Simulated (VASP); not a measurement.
# ScBr (P1) in VASP: notebook

The runs below take ScBr through single point, with r2SCAN, r2SCAN+D4.

Program: VASP 6.6.1. These are calculated values, not measurements. Logs are shortened: lines on timing, memory, paths and dates and some standing lists are left out, and cuts for length are marked.

## (1) The cell of the first run

The typed cell holds 2 atoms: a = 4.606 Å, b = 4.576 Å, c = 4.576 Å, α = 59.96°, β = 59.90°, γ = 59.81°.

## (2) Single point, r2SCAN

Contents of POSCAR:

```
ScBr
1.0
   -0.0034318700      3.2550242300      3.2590550900
    3.2272672300      0.0108593800      3.2447638400
    3.2292856800      3.2427524400      0.0088399200
Sc Br
1 1
Direct
    0.9936750000      0.0062070000      0.9432300000
    0.5057330000      0.4926830000      0.4682610000
```

Contents of INCAR.step1:

```
SYSTEM = ScBr
ALGO     = Normal         ! electronic algorithm
EDIFF    = 1E-4           ! SCF threshold, eV
ENCUT    = 520            ! plane-wave cutoff, eV
GGA      = PE             ! functional
ISMEAR   = -1             ! smearing method
LASPH    = .TRUE.         ! aspherical terms in the spheres
LCHARG   = .FALSE.        ! write CHGCAR
LREAL    = .FALSE.        ! projectors in reciprocal space
LWAVE    = .TRUE.         ! write WAVECAR
NBANDS   = 16             ! bands
NELM     = 100            ! most SCF steps
PREC     = Accurate       ! precision mode
SIGMA    = 0.1            ! smearing width, eV
```

Contents of INCAR.step2:

```
SYSTEM = ScBr
ALGO     = Normal         ! electronic algorithm
EDIFF    = 1E-7           ! SCF threshold, eV
ENCUT    = 520            ! plane-wave cutoff, eV
ISIF     = 2              ! what is computed and relaxed
ISMEAR   = -1             ! smearing method
ISTART   = 1            
LASPH    = .TRUE.         ! aspherical terms in the spheres
LCHARG   = .FALSE.        ! write CHGCAR
LMIXTAU  = .TRUE.       
LREAL    = .FALSE.        ! projectors in reciprocal space
LWAVE    = .FALSE.        ! write WAVECAR
METAGGA  = R2SCAN         ! meta-GGA
NBANDS   = 16             ! bands
NELM     = 100            ! most SCF steps
PREC     = Accurate       ! precision mode
SIGMA    = 0.1            ! smearing width, eV
```

Contents of KPOINTS:

```
Automatic mesh
0
Gamma
  5 5 5
  0 0.5 0
```

Potentials or basis: VASP PAW PBE potentials, release 64 (Sc_sv, Br).

The run is started by

```bash
> cat potpaw_PBE.64/Sc_sv/POTCAR potpaw_PBE.64/Br/POTCAR > POTCAR
> cp INCAR.step1 INCAR
> mpirun -np 1 vasp_std > vasp.out
> cp INCAR.step2 INCAR
> mpirun -np 1 vasp_std > vasp.out
```

OUTCAR:

```text
SYSTEM = ScBr
   EDIFF = 1E-7
   ENCUT = 520
   ISIF = 2
   ISMEAR = -1
   ISTART = 1
   LASPH = .TRUE.
   LREAL = .FALSE.
   METAGGA = R2SCAN
   NELM = 100
   PREC = Accurate

 ion  position               nearest neighbor table
   1  0.994  0.006  0.943-
   2  0.506  0.493  0.468-

  Warning from LATTYP: Got some problem with cell dimensions!
  Tried to take original basis but could not verify dimensions!
  LATTYP: Found a triclinic cell.
 ALAT       =     4.5764466650
 B/A-ratio  =     2.4458727184
 C/A-ratio  =     1.0064908777
 COS(alpha) =     0.0001514516
 COS(beta)  =     0.5028098938
 COS(gamma) =     0.8149527497

  Lattice vectors:

 A1 = (  -3.2272672300,  -0.0108593800,  -3.2447638400)
 A2 = (  -6.4559478800,   6.4651985300,  -6.4663965100)
 A3 = (   0.0034318700,  -3.2550242300,  -3.2590550900)

Analysis of symmetry for initial positions (statically):
=====================================================================
 Subroutine PRICEL returns:
 Original cell was already a primitive cell.

 Routine SETGRP: Setting up the symmetry group for a
 triclinic supercell.

 Subroutine GETGRP returns: Found  1 space group operations
 (whereof  1 operations were pure point group operations)
 out of a pool of  2 trial point group operations.

The static configuration has the point symmetry C_1 .

Analysis of symmetry for dynamics (positions and initial velocities):
=====================================================================
 Subroutine PRICEL returns:
 Original cell was already a primitive cell.

 Routine SETGRP: Setting up the symmetry group for a
 triclinic supercell.

 Subroutine GETGRP returns: Found  1 space group operations
 (whereof  1 operations were pure point group operations)
 out of a pool of  2 trial point group operations.

The dynamic configuration has the point symmetry C_1 .

 Subroutine INISYM returns: Found  1 space group operations
 (whereof  1 operations are pure point group operations),
 and found     1 'primitive' translations

----------------------------------------------------------------------------------------

                                     Primitive cell

  volume of cell :      68.0427

  direct lattice vectors                    reciprocal lattice vectors
    -0.003431870  3.255024230  3.259055090    -0.154636194  0.153576136  0.153288376
     3.227267230  0.010859380  3.244763840     0.154895808 -0.154674118  0.154645923
     3.229285680  3.242752440  0.008839920     0.154702678  0.154740650 -0.154386358

  length of vectors
     4.606151821  4.576446665  4.576440487     0.266449449  0.268015215  0.267792335

  position of ions in fractional coordinates (direct lattice)
     0.993675000  0.006207000  0.943230000
     0.505733000  0.492683000  0.468261000

  ion indices of the primitive-cell ions
   primitive index   ion index
                 1           1
                 2           2

----------------------------------------------------------------------------------------

 KPOINTS: Automatic mesh

Automatic generation of k-mesh.
 Grid dimensions read from file:
 generate k-points for:    5    5    5

 Generating k-lattice:

  Cartesian coordinates                     Fractional coordinates (reciprocal lattice)
    -0.030927239  0.030715227  0.030657675     0.200000000  0.000000000 -0.000000000
     0.030979162 -0.030934824  0.030929185     0.000000000  0.200000000  0.000000000
     0.030940536  0.030948130 -0.030877272    -0.000000000  0.000000000  0.200000000

  Length of vectors
     0.053289890  0.053603043  0.053558467

  Shift w.r.t. Gamma in fractional coordinates (k-lattice)
     0.000000000  0.500000000  0.000000000

 Subroutine IBZKPT returns following result:
 ===========================================

 Found     63 irreducible k-points:

 Following reciprocal coordinates:
            Coordinates               Weight
 -0.000000  0.100000  0.000000      2.000000
  0.200000  0.100000  0.000000      2.000000
  0.400000  0.100000 -0.000000      2.000000
 -0.400000  0.100000 -0.000000      2.000000
 -0.200000  0.100000 -0.000000      2.000000
  0.000000  0.300000  0.000000      2.000000
[... 16 lines left out ...]
 -0.200000  0.300000  0.200000      2.000000
  0.000000  0.500000  0.200000      2.000000
 [... further k-points ...]
   k-points           NKPTS =     63   k-points in BZ     NKDIM =     63   number of bands    NBANDS=     16
   number of dos      NEDOS =    301   number of ions     NIONS =      2
   total plane-waves  NPLWV =  46656
   dimension x,y,z NGX =    36 NGY =   36 NGZ =   36
   dimension x,y,z NGXF=    72 NGYF=   72 NGZF=   72
   ions per type =               1   1
   NGX,Y,Z   is equivalent  to a cutoff of  12.99, 13.08, 13.08 a.u.
   NGXF,Y,Z  is equivalent  to a cutoff of  25.99, 26.16, 26.16 a.u.
 SYSTEM =  ScBr
   PREC   = accura    normal or accurate (medium, high low for compatibility)
   ISTART =      1    job   : 0-new  1-cont  2-samecut
   ICHARG =      0    charge: 1-file 2-atom 10-const
   ISPIN  =      1    spin polarized calculation?
   LNONCOLLINEAR =      F non collinear calculations
   LSORBIT =      F    spin-orbit coupling
   LASPH  =      T    aspherical Exc in radial PAW
   ENCUT  =  520.0 eV  38.22 Ry    6.18 a.u.   8.56  8.51  8.51*2*pi/ulx,y,z
   NELM   =    100;   NELMIN=  2; NELMDL=  0     # of ELM steps
   EDIFF  = 0.1E-06   stopping-criterion for ELM
   LREAL  =      F    real-space projection
   EDIFFG = 0.1E-05   stopping-criterion for IOM
   NSW    =      0    number of steps for IOM
   IBRION =     -1    ionic relax: 0-MD 1-quasi-New 2-CG
   NFREE  =      0    steps in history (QN), initial steepest desc. (CG)
   ISIF   =      2    stress and relaxation
   ISYM   =      2    0-nonsym 1-usesym 2-fastsym
   POTIM  = 0.5000    time-step for ionic-motion
   TEBEG  =    0.0;   TEEND  =   0.0 temperature during run
   PSTRESS=    0.0 pullay stress
   NELECT =      18.0000    total number of electrons
   NUPDOWN=      -1.0000    fix difference up-down
   EMIN   =  10.00;   EMAX   =-10.00  energy-range for DOS
   EFERMI =   0.00;   METHOD = LEGACY
   ISMEAR =    -1;   SIGMA  =   0.10  broadening in eV -4-tet -1-fermi 0-gaus
   EFERMI_NEDOS =   21; number of points for ismear=-14 and -15
   IALGO  =     38    algorithm
   IMIX   =      4    mixing-type and parameters
     AMIX     =   0.40;   BMIX     =  1.00
     AMIX_MAG =   1.60;   BMIX_MAG =  1.00
  volume/ion in A,a.u.               =      34.02       229.59
  Fermi-wavevector in a.u.,A,eV,Ry     =   1.050925  1.985960 15.026865  1.104443
  Thomas-Fermi vector in A             =   2.185948
   LORBIT       =      0    0 simple, 1 ext, 2 COOP (PROOUT), +10 PAW based schemes
   METAGGA = R2SCAN    functional components
   LHFCALC =     F    Hartree Fock is set to
   AEXX    =    0.0000 exact exchange contribution
   IVDW    =     0    specifies the selected vdW correction
   LEPSILON=     F    determine dielectric tensor
   LRPA    =     F    only Hartree local field effects (RPA)
 non-spin polarized calculation
  energy-cutoff  :      520.00
  volume of cell :       68.04
 maximum number of plane-waves:      1850
 NGX is ok and might be reduce to    36
   NGX = 17   NGY = 17   NGZ = 17

 number of electron      18.0000000 magnetization

 Free energy of the ion-electron system (eV)
  ---------------------------------------------------
  ext. energy  EPLUGINS =         0.00000000
  ---------------------------------------------------
  free energy    TOTEN  =       -25.00121949 eV

  energy without entropy =      -24.86935953  energy(sigma->0) =      -24.93528951

 E-fermi :   3.6772     XC(G=0):  -8.5892

 val. band max:        3.6512979170   @ k =   0.0000  -0.1000   0.2000
 cond. band min:       3.7138283081   @ k =   0.2000   0.3000   0.4000
 fundamental gap:      0.0625303911
 Fermi energy:         3.6772456503

 k-point     1 :      -0.0000    0.1000    0.0000
  band No.  band energies     occupation
      1     -49.7114      2.00000
      2     -27.3944      2.00000
      3     -27.3928      2.00000
      4     -27.3908      2.00000
      5     -14.5657      2.00000
      6      -2.0014      2.00000
[... 8 lines left out ...]
     15       9.4693      0.00000
     16      10.2259      0.00000

 k-point     2 :       0.2000    0.1000    0.0000
  band No.  band energies     occupation
      1     -49.7113      2.00000
      2     -27.3969      2.00000
      3     -27.3932      2.00000
      4     -27.3905      2.00000
      5     -14.5335      2.00000
      6      -2.3927      2.00000
[... 8 lines left out ...]
     15       8.7064      0.00000
     16       9.2067      0.00000

 k-point     3 :       0.4000    0.1000   -0.0000
  band No.  band energies     occupation
      1     -49.7111      2.00000
      2     -27.4022      2.00000
      3     -27.3938      2.00000
      4     -27.3914      2.00000
      5     -14.4513      2.00000
      6      -3.1323      2.00000
[... 8 lines left out ...]
     15       6.8495      0.00000
     16       8.0187      0.00000

 k-point     4 :      -0.4000    0.1000   -0.0000
  band No.  band energies     occupation
      1     -49.7111      2.00000
      2     -27.4031      2.00000
      3     -27.3937      2.00000
      4     -27.3919      2.00000
      5     -14.4329      2.00000
      6      -3.2685      2.00000
[... 8 lines left out ...]
     15       6.6981      0.00000
     16       7.7921      0.00000

 k-point     5 :      -0.2000    0.1000   -0.0000
  band No.  band energies     occupation
      1     -49.7113      2.00000
      2     -27.3983      2.00000
      3     -27.3932      2.00000
      4     -27.3915      2.00000
      5     -14.5047      2.00000
      6      -2.6884      2.00000
[... 8 lines left out ...]
     15       8.0446      0.00000
     16       8.6775      0.00000

 k-point     6 :       0.0000    0.3000    0.0000
  band No.  band energies     occupation
      1     -49.7112      2.00000
      2     -27.3972      2.00000
      3     -27.3950      2.00000
      4     -27.3928      2.00000
      5     -14.4806      2.00000
      6      -2.9309      2.00000
[... 8 lines left out ...]
     15       7.5400      0.00000
     16       8.5641      0.00000
[... 267 lines left out ...]
 k-point    21 :       0.4000    0.3000    0.2000
  band No.  band energies     occupation
      1     -49.7112      2.00000
      2     -27.3999      2.00000
      3     -27.3953      2.00000
      4     -27.3911      2.00000
      5     -14.4659      2.00000
      6      -2.9236      2.00000
[... 8 lines left out ...]
     15       7.0588      0.00000
     16       8.1241      0.00000

 k-point    22 :      -0.4000    0.3000    0.2000
  band No.  band energies     occupation
      1     -49.7110      2.00000
      2     -27.4015      2.00000
      3     -27.3968      2.00000
      4     -27.3922      2.00000
      5     -14.4196      2.00000
      6      -3.0091      2.00000
[... 8 lines left out ...]
     15       6.1914      0.00000
     16       7.6828      0.00000

 k-point    23 :      -0.2000    0.3000    0.2000
  band No.  band energies     occupation
      1     -49.7110      2.00000
      2     -27.4008      2.00000
      3     -27.3961      2.00000
      4     -27.3930      2.00000
      5     -14.4304      2.00000
      6      -3.0112      2.00000
[... 8 lines left out ...]
     15       6.6705      0.00000
     16       8.0068      0.00000

 k-point    24 :       0.0000    0.5000    0.2000
  band No.  band energies     occupation
      1     -49.7110      2.00000
      2     -27.3994      2.00000
      3     -27.3964      2.00000
      4     -27.3944      2.00000
      5     -14.4234      2.00000
      6      -3.1275      2.00000
[... 8 lines left out ...]
     15       6.3450      0.00000
     16       7.9485      0.00000

 [... further k-points ...]

------------------------ aborting loop because EDIFF is reached ----------------------------------------

  FORCE on cell =-STRESS in cart. coord.  units (eV):
  Direction    XX          YY          ZZ          XY          YZ          ZX
  --------------------------------------------------------------------------------------
  -------------------------------------------------------------------------------------
  Total       -3.4101696     -3.3395044     -3.3692690     -0.0211854      0.0128006      0.0126860
  in kB      -80.2980112    -78.6340829    -79.3349396     -0.4988444      0.3014106      0.2987136
  external PRESSURE =     -79.4223446 kB  Pullay stress =       0.0000000 kB

 VOLUME and BASIS-vectors are now :
 -----------------------------------------------------------------------------
  energy-cutoff  :      520.00
  volume of cell :       68.04
      direct lattice vectors                 reciprocal lattice vectors
    -0.003431870  3.255024230  3.259055090    -0.154636194  0.153576136  0.153288376
     3.227267230  0.010859380  3.244763840     0.154895808 -0.154674118  0.154645923
     3.229285680  3.242752440  0.008839920     0.154702678  0.154740650 -0.154386358

 POSITION                                       TOTAL-FORCE (eV/Angst)
 -----------------------------------------------------------------------------------
      3.06258      6.29316      3.26692        -0.027467     -0.072428     -0.001173
      3.10043      3.16998      3.25099         0.027467      0.072428      0.001173
 -----------------------------------------------------------------------------------
    total drift:                                0.000587     -0.000516      0.000193

  FREE ENERGIE OF THE ION-ELECTRON SYSTEM (eV)
  ---------------------------------------------------
  free  energy   TOTEN  =       -25.0012194862 eV

  energy  without entropy=      -24.8693595277  energy(sigma->0) =      -24.93528951
```

It took 2.9 min on 1 thread of Intel Xeon Platinum 8488C (Sapphire Rapids), shared host; peak memory 0.25 GiB.

What came out:

| Quantity | Value |
| --- | --- |
| Free energy | -25.0012 eV |
| Pressure | -7.9 GPa |
| Largest force | 0.077 eV/Å |
| Band gap on the k mesh | zero (bands 9 and 10 overlap by 0.81 eV) |

Forces in eV/Å, atoms in the order of the input:
```
Sc  -0.027 -0.072 -0.001
Br   0.027  0.072  0.001
```

Caveat: the cell stands under tension; the PAW data sets were made with another functional, which shifts forces and pressure a little.

(Part 1 of 2 ends here.)
